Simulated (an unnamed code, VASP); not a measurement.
**GaSb: VASP beside the unnamed code**

The input INCAR:

```
PREC = Accurate ; ENCUT = 520
EDIFF = 1E-6 ; ISMEAR = 0
SIGMA = 0.15 ; LREAL = F
LASPH = T ; NELM = 80
ALGO = Normal ; ISIF = 2
LWAVE = F ; LCHARG = F
GGA = PE ; NBANDS = 16
```

File KPOINTS:

```
regular mesh
0
Gamma
  16 16 16
```

POSCAR

```
GaSb
1.0
   -1.6673112039      2.6251274564      2.7388012409
    1.6673112039     -2.6251274564      2.7388012409
    1.6673112039      2.6251274564     -2.7388012409
Ga Sb
1 1
Direct
    0.0000000000      0.0000000000      0.0000000000
    0.5000000000      0.5000000000      0.0000000000
```

Input for the unnamed code:

```yaml
crystal:
  lattice:
    - [-1.6673112039, 2.6251274564, 2.7388012409]
    - [1.6673112039, -2.6251274564, 2.7388012409]
    - [1.6673112039, 2.6251274564, -2.7388012409]
  atoms:
    - { symbol: Ga, position: [0.0, 0.0, 0.0] }
    - { symbol: Sb, position: [0.5, 0.5, 0.0] }
basis:
  ecutwfc: 420
kpoints:
  mp_grid: { grid: [16, 16, 16] }
hamiltonian:
  xc: pbe
  pseudopotentials: { kind: paw, paw: { folder: soft_1 } }
scf:
  occupations: { method: gaussian, width: 0.15 }
output:
  forces: true
  stress: true
  eigenvalues: true
```

Change from the starting cell: strain +e along x and -e along y +0.0133, strain +e along z and -e/2 along x and y -0.0500.

Alike in both runs: task single point; functional PBE; k mesh 16 × 16 × 16; occupations gaussian, width 0.15 eV; no spin polarisation.

```csv
,VASP,unnamed code
version,VASP 6.6.1,unnamed code
potentials or method,"VASP PAW PBE potentials, release 64 (Ga_d, Sb)","scalar-relativistic, plane waves, PAW"
plane-wave cutoff (eV),520,420
valence electrons in the cell,18,28
```

```csv
,VASP,unnamed code,unnamed code less VASP
gap on the k mesh at the Fermi level (eV),none,none,-
pressure (GPa),1.0,0.9,-0.04
"traceless stress, the component that is largest in VASP (GPa)",6.63,6.57,-0.055
```

A gap of «none» marks a metal or a gap that the smearing closes. VASP's potentials hold 18 valence electrons a cell and the unnamed code's 28, so a difference there can come from the potentials and not from the codes.

Neither program's run includes spin-orbit coupling.

Time and hardware:

|  | VASP | unnamed code |
| --- | --- | --- |
| wall time | not given | 12 s |
| run on | 1 core | 2 threads |
| processor | Intel Xeon 8259CL | Intel Xeon Platinum 8488C (Sapphire Rapids) |
| launch command | `mpirun -np 1 vasp_std > vasp.out` | `dft run input.yaml --threads 2 --pin off --max-ram 4096MiB --backend cpu --events-out ev --progress --plain --runs-dir out` |

Each run was timed once on a shared host, so it is rough. A run may also have computed things that aren't shown. The unnamed code was a development build. These times show the scale of the cost.
